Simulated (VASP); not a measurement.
# BN (I-4m2) in VASP: a series of runs

The runs below take BN through single point, with r2SCAN.

Everything below comes from runs of VASP 6.6.1. Logs are shortened: lines on timing, memory, paths and dates and some standing lists are left out, and cuts for length are marked.

### 1 The cell of the first run

The structure is tetragonal, space group I-4m2 (No. 119). The conventional cell has a = 2.654 Å, b = 2.654 Å, c = 3.465 Å, α = 90.00°, β = 90.00°, γ = 90.00°. B (site symmetry -4m2) has 4 N at 1.58 Å within 2.1 Å. Within 2.1 Å of N (site symmetry -4m2) lie 4 B at 1.58 Å.

### 2 Single point, r2SCAN (strain +0.040 along x and y, -0.040 along z)

The input, POSCAR:

```
BN
1.0
    0.0000000000      1.8770063053      1.7326212049
    1.8770063053      0.0000000000      1.7326212049
    1.8770063053      1.8770063053      0.0000000000
B N
1 1
Direct
    0.0000000000      0.0000000000      0.0000000000
    0.7500000000      0.7500000000      0.7500000000
```

The input, INCAR.step1:

```
ALGO = Normal
EDIFF = 1E-5
ENCUT = 1460
GGA = PE
GGA_COMPAT = F
ISMEAR = 0
LASPH = T
LCHARG = F
LREAL = F
LWAVE = T
NBANDS = 11
NELM = 120
PREC = Accurate
SIGMA = 0.05
```

The input, INCAR.step2:

```
ALGO = Normal
EDIFF = 1E-6
ENCUT = 1460
GGA_COMPAT = F
ISIF = 2
ISMEAR = 0
ISTART = 1
LASPH = T
LCHARG = F
LMIXTAU = T
LREAL = F
LWAVE = F
METAGGA = R2SCAN
NBANDS = 11
NELM = 120
PREC = Accurate
SIGMA = 0.05
```

The input, KPOINTS:

```
k-points
0
Gamma
  12 12 12
```

Potentials or basis: VASP PAW PBE potentials, release 64 (B_h, N_h).

On the command line:

```bash
$ cat potpaw_PBE.64/B_h/POTCAR potpaw_PBE.64/N_h/POTCAR > POTCAR
$ cp INCAR.step1 INCAR
$ mpirun -np 1 vasp_std > vasp.out
$ cp INCAR.step2 INCAR
$ mpirun -np 1 vasp_std > vasp.out
```

OUTCAR:

```text
EDIFF = 1E-6
   ENCUT = 1460
   ISIF = 2
   ISMEAR = 0
   ISTART = 1
   LASPH = T
   LREAL = F
   METAGGA = R2SCAN
   NELM = 120
   PREC = Accurate

 ion  position               nearest neighbor table
   1  0.000  0.000  0.000-
   2  0.750  0.750  0.750-

  LATTYP: Found a body centered tetragonal cell.
 ALAT       =     2.6544877736
 C/A-ratio  =     1.3054279037

  Lattice vectors:

 A1 = (   0.0000000000,  -1.8770063053,  -1.7326212049)
 A2 = (   0.0000000000,   1.8770063053,  -1.7326212049)
 A3 = (   1.8770063053,   0.0000000000,   1.7326212049)

Analysis of symmetry for initial positions (statically):
=====================================================================
 Subroutine PRICEL returns:
 Original cell was already a primitive cell.

 Routine SETGRP: Setting up the symmetry group for a
 body centered tetragonal supercell.

 Subroutine GETGRP returns: Found  8 space group operations
 (whereof  8 operations were pure point group operations)
 out of a pool of 16 trial point group operations.

The static configuration has the point symmetry D_2d.

Analysis of symmetry for dynamics (positions and initial velocities):
=====================================================================
 Subroutine PRICEL returns:
 Original cell was already a primitive cell.

 Routine SETGRP: Setting up the symmetry group for a
 body centered tetragonal supercell.

 Subroutine GETGRP returns: Found  8 space group operations
 (whereof  8 operations were pure point group operations)
 out of a pool of 16 trial point group operations.

The dynamic configuration has the point symmetry D_2d.

 Subroutine INISYM returns: Found  8 space group operations
 (whereof  8 operations are pure point group operations),
 and found     1 'primitive' translations

----------------------------------------------------------------------------------------

                                     Primitive cell

  volume of cell :      12.2086

  direct lattice vectors                    reciprocal lattice vectors
     0.000000000  1.877006305  1.732621205    -0.266381630  0.266381630  0.288580100
     1.877006305  0.000000000  1.732621205     0.266381630 -0.266381630  0.288580100
     1.877006305  1.877006305  0.000000000     0.266381630  0.266381630 -0.288580100

  length of vectors
[... 87 lines left out ...]
   NFREE  =      0    steps in history (QN), initial steepest desc. (CG)
   ISIF   =      2    stress and relaxation
   ISYM   =      2    0-nonsym 1-usesym 2-fastsym
   POTIM  = 0.5000    time-step for ionic-motion
   TEBEG  =    0.0;   TEEND  =   0.0 temperature during run
   PSTRESS=    0.0 pullay stress
   NELECT =       8.0000    total number of electrons
   NUPDOWN=      -1.0000    fix difference up-down
   EMIN   =  10.00;   EMAX   =-10.00  energy-range for DOS
   EFERMI =   0.00;   METHOD = LEGACY
   ISMEAR =     0;   SIGMA  =   0.05  broadening in eV -4-tet -1-fermi 0-gaus
   EFERMI_NEDOS =   21; number of points for ismear=-14 and -15
   IALGO  =     38    algorithm
   IMIX   =      4    mixing-type and parameters
     AMIX     =   0.40;   BMIX     =  1.00
     AMIX_MAG =   1.60;   BMIX_MAG =  1.00
  volume/ion in A,a.u.               =       6.10        41.19
  Fermi-wavevector in a.u.,A,eV,Ry     =   1.421946  2.687088 27.510037  2.021931
  Thomas-Fermi vector in A             =   2.542702
   LORBIT       =      0    0 simple, 1 ext, 2 COOP (PROOUT), +10 PAW based schemes
   METAGGA = R2SCAN    functional components
   LHFCALC =     F    Hartree Fock is set to
   AEXX    =    0.0000 exact exchange contribution
   IVDW    =     0    specifies the selected vdW correction
   LEPSILON=     F    determine dielectric tensor
   LRPA    =     F    only Hartree local field effects (RPA)
 non-spin polarized calculation
 Gauss-broadening in eV      SIGMA  =   0.05
  energy-cutoff  :     1460.00
  volume of cell :       12.21
 maximum number of plane-waves:      1574
   NGX = 15   NGY = 15   NGZ = 17

 number of electron       8.0000000 magnetization

 Free energy of the ion-electron system (eV)
  ---------------------------------------------------
  ext. energy  EPLUGINS =         0.00000000
  ---------------------------------------------------
  free energy    TOTEN  =       -19.08928459 eV

  energy without entropy =      -19.08928459  energy(sigma->0) =      -19.08928459

 E-fermi :   9.2621     XC(G=0): -13.5850

 val. band max:        8.9388018478   @ k =   0.0000   0.0000   0.0000
 cond. band min:      12.5897820276   @ k =   0.5000   0.5000   0.0000
 fundamental gap:      3.6509801798
 Fermi energy:         9.2621460801

 k-point     1 :       0.0000    0.0000    0.0000
  band No.  band energies     occupation
      1     -12.4217      2.00000
      2       8.2498      2.00000
      3       8.2499      2.00000
      4       8.9388      2.00000
      5      17.5438      0.00000
      6      18.1119      0.00000
      7      18.1119      0.00000
      8      18.9383      0.00000
      9      34.0157      0.00000
     10      34.7798      0.00000
     11      36.5833      0.00000
[... 309 lines left out ...]
 k-point    24 :      -0.4167    0.1667    0.0000
  band No.  band energies     occupation
      1      -7.9197      2.00000
      2      -1.4629      2.00000
      3       4.9823      2.00000
      4       5.2689      2.00000
      5      17.3015      0.00000
      6      21.1073      0.00000
      7      21.6761      0.00000
      8      24.8126      0.00000
      9      29.9434      0.00000
     10      34.6164      0.00000
     11      35.9417      0.00000

 [... further k-points ...]

------------------------ aborting loop because EDIFF is reached ----------------------------------------

  FORCE on cell =-STRESS in cart. coord.  units (eV):
  Direction    XX          YY          ZZ          XY          YZ          ZX
  --------------------------------------------------------------------------------------
  -------------------------------------------------------------------------------------
  Total       -2.2142179     -2.2142179      1.1853473      0.0000000      0.0000000      0.0000000
  in kB     -290.5800905   -290.5800905    155.5575502      0.0000000      0.0000000      0.0000000
  external PRESSURE =    -141.8675436 kB  Pullay stress =       0.0000000 kB

 VOLUME and BASIS-vectors are now :
 -----------------------------------------------------------------------------
  energy-cutoff  :     1460.00
  volume of cell :       12.21
      direct lattice vectors                 reciprocal lattice vectors
     0.000000000  1.877006305  1.732621205    -0.266381630  0.266381630  0.288580100
     1.877006305  0.000000000  1.732621205     0.266381630 -0.266381630  0.288580100
     1.877006305  1.877006305  0.000000000     0.266381630  0.266381630 -0.288580100

 POSITION                                       TOTAL-FORCE (eV/Angst)
 -----------------------------------------------------------------------------------
      0.00000      0.00000      0.00000        -0.000000     -0.000000     -0.000000
      2.81551      2.81551      2.59893         0.000000      0.000000      0.000000
 -----------------------------------------------------------------------------------
    total drift:                                0.000571      0.000571      0.002040

  FREE ENERGIE OF THE ION-ELECTRON SYSTEM (eV)
  ---------------------------------------------------
  free  energy   TOTEN  =       -19.0892845856 eV

  energy  without entropy=      -19.0892845856  energy(sigma->0) =      -19.08928459
```

Run time: 6.7 min. Hardware: 1 thread of AMD EPYC 7R43 (Zen 3), shared host; peak memory 0.22 GiB.

What came out:

```yaml
Free_energy: -19.0893 eV
Pressure: -14.2 GPa
Band_gap_on_the_k_mesh: 3.65 eV (least direct gap 8.61 eV)
```

Levels at points of the mesh, in eV from the valence-band top:
| k point | band 1 | band 2 | band 3 | band 4 | band 5 | band 6 | band 7 | band 8 |
| --- | --- | --- | --- | --- | --- | --- | --- | --- |
| (0.00, 0.00, 0.00) | -21.36 | -0.69 | -0.69 | 0.00 | 8.61 | 9.17 | 9.17 | 10.00 |
| (0.50, 0.00, 0.00) | -17.20 | -11.21 | -2.98 | -1.83 | 9.01 | 10.38 | 12.11 | 15.64 |
| (0.50, 0.50, 0.00) | -15.26 | -8.75 | -6.07 | -6.07 | 3.65 | 7.88 | 18.37 | 18.37 |
| (0.50, 0.00, 0.50) | -16.13 | -9.93 | -4.99 | -4.94 | 4.99 | 9.84 | 17.43 | 18.51 |

Caveat: the cell differs from its parent crystal (strain +0.040 along x and y, -0.040 along z); the stress differs along the axes, from -29 to 16 GPa; the PAW data sets were made with another functional, which shifts forces and pressure a little.

### 3 Single point, r2SCAN (strain -0.040 along x and y, +0.080 along z)

The input, POSCAR:

```
BN
1.0
    0.0000000000      1.7326212049      1.9491988555
    1.7326212049      0.0000000000      1.9491988555
    1.7326212049      1.7326212049      0.0000000000
B N
1 1
Direct
    0.0000000000      0.0000000000      0.0000000000
    0.7500000000      0.7500000000      0.7500000000
```

The input, INCAR.step1:

```
SYSTEM = BN
ALGO = Normal ; EDIFF = 1E-5
ENCUT = 1460 ; GGA = PE
GGA_COMPAT = .FALSE. ; ISMEAR = 0
LASPH = .TRUE. ; LCHARG = .FALSE.
LREAL = .FALSE. ; LWAVE = .TRUE.
NBANDS = 11 ; NELM = 120
PREC = Accurate ; SIGMA = 0.05
```

The input, INCAR.step2:

```
SYSTEM = BN
ALGO = Normal ; EDIFF = 1E-6
ENCUT = 1460 ; GGA_COMPAT = .FALSE.
ISIF = 2 ; ISMEAR = 0
ISTART = 1 ; LASPH = .TRUE.
LCHARG = .FALSE. ; LMIXTAU = .TRUE.
LREAL = .FALSE. ; LWAVE = .FALSE.
METAGGA = R2SCAN ; NBANDS = 11
NELM = 120 ; PREC = Accurate
SIGMA = 0.05
```

The input, KPOINTS:

```
k-points
0
G
  12 12 12
  0 0 0
```

Potentials or basis: VASP PAW PBE potentials, release 64 (B_h, N_h).

On the command line:

```bash
$ cat potpaw_PBE.64/B_h/POTCAR potpaw_PBE.64/N_h/POTCAR > POTCAR
$ cp INCAR.step1 INCAR
$ mpirun -np 1 vasp_std > vasp.out
$ cp INCAR.step2 INCAR
$ mpirun -np 1 vasp_std > vasp.out
```

Wall time 4.4 min (1 thread of Intel Xeon Platinum 8488C (Sapphire Rapids), shared host); peak memory 0.26 GiB.

Results (log left out):

```yaml
Free_energy: -18.9585 eV
Pressure: 1.6 GPa
Band_gap_on_the_k_mesh: 3.90 eV (least direct gap 8.69 eV)
```

Stress tensor (GPa, compression positive):
```
 31.50   0.00   0.00
  0.00  31.50   0.00
  0.00   0.00 -58.32
```

Levels at points of the mesh, in eV from the valence-band top:
```
           k point  band 1  band 2  band 3  band 4  band 5  band 6  band 7  band 8
(0.00, 0.00, 0.00)  -21.87   -1.45    0.00    0.00    8.95    8.95    9.82   10.57
(0.50, 0.00, 0.00)  -17.48  -11.61   -3.51   -1.46    8.20   11.74   12.62   16.09
(0.50, 0.50, 0.00)  -16.99  -10.98   -4.42   -4.42    6.08   11.32   18.59   18.59
(0.50, 0.00, 0.50)  -15.58   -9.24   -6.08   -6.04    3.90    8.52   17.51   19.32
```

Caveat: the cell differs from its parent crystal (strain -0.040 along x and y, +0.080 along z); the stress differs along the axes, from -58 to 32 GPa; the PAW data sets were made with another functional, which shifts forces and pressure a little.
